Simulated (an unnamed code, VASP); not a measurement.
Two plane-wave programs on C

File INCAR:

```
SYSTEM = C
PREC     = Accurate       ! precision mode
ENCUT    = 520            ! plane-wave cutoff, eV
EDIFF    = 1E-6           ! SCF threshold, eV
ISMEAR   = 0              ! smearing method
SIGMA    = 0.05           ! smearing width, eV
LREAL    = .FALSE.        ! projectors in reciprocal space
LASPH    = .TRUE.         ! aspherical terms in the spheres
NELM     = 100            ! most SCF steps
ALGO     = Normal         ! electronic algorithm
ISIF     = 2              ! what is computed and relaxed
LWAVE    = .FALSE.        ! write WAVECAR
LCHARG   = .FALSE.        ! write CHGCAR
GGA      = PE             ! functional
IVDW     = 12             ! dispersion correction
NBANDS   = 11             ! bands
```

KPOINTS

```
regular mesh
0
G
  15 15 15
  0 0 0
```

The input POSCAR:

```
C
1.0
    1.2324809262      0.7115731945      3.3609366220
   -1.2324809262      0.7115731945      3.3609366220
    0.0000000000     -1.4231463891      3.3609366220
C
2
Direct
    0.1525422498      0.1525422498      0.1947023540
    0.8474577502      0.8474577502      0.8052976460
```

Input for the unnamed code:

```yaml
crystal:
  lattice:
    - [1.2324809262, 0.7115731945, 3.360936622]
    - [-1.2324809262, 0.7115731945, 3.360936622]
    - [0.0, -1.4231463891, 3.360936622]
  atoms:
    - { symbol: C, position: [0.1525422498, 0.1525422498, 0.194702354] }
    - { symbol: C, position: [0.8474577502, 0.8474577502, 0.805297646] }
basis:
  ecutwfc: 520.0
kpoints:
  mp_grid: { grid: [15, 15, 15] }
hamiltonian:
  xc: pbe
  pseudopotentials: { kind: paw, paw: { folder: soft_1 } }
  dispersion: d3bj
scf:
  occupations: { method: gaussian, width: 0.05 }
output:
  forces: true
  stress: true
  eigenvalues: true
```

Change from the starting cell: mode 4 frozen in at +0.000 Å and mode 6 at -0.060 Å (largest displacements).

Alike in both runs: task single point; functional PBE; dispersion D3(BJ); k mesh 15 × 15 × 15; occupations gaussian, width 0.05 eV; no spin polarisation.

```csv
,VASP,unnamed code
version,VASP 6.6.1,unnamed code
potentials or method,"VASP PAW PBE potentials, release 64 (C)","scalar-relativistic, plane waves, PAW"
plane-wave cutoff (eV),520,520
valence electrons in the cell,8,8
```

VASP gave:

```
gap on the k mesh at the Fermi level (eV)                     : 0.20
least direct gap on the mesh (eV)                             : 0.45
pressure (GPa)                                                : 7.9
traceless stress, the component that is largest in VASP (GPa) : 19.27
rms of the force components (eV/Å)                            : 4.288
```

**Question.** What did the unnamed code give for the same quantities?

**Answer.** gap on the k mesh at the Fermi level (eV): 0.20; least direct gap on the mesh (eV): 0.45; pressure (GPa): 7.5; traceless stress, the component that is largest in VASP (GPa): 18.83; rms of the force components (eV/Å): 4.278.

Atom by atom the forces differ by 0.010 eV/Å (rms over components).

Time and hardware:

- unnamed code: 5.4 s of wall time on 1 thread of an AMD EPYC 9R45 (Zen 5), started by `dft run input.yaml --threads 1 --pin off --max-ram 2048MiB --backend cpu --events-out ev --progress --plain --runs-dir out`.

Each time is that of a single run on a shared host, so it is rough. A time includes anything else that the run computed. The unnamed code was a development build. These times show the scale of the cost.
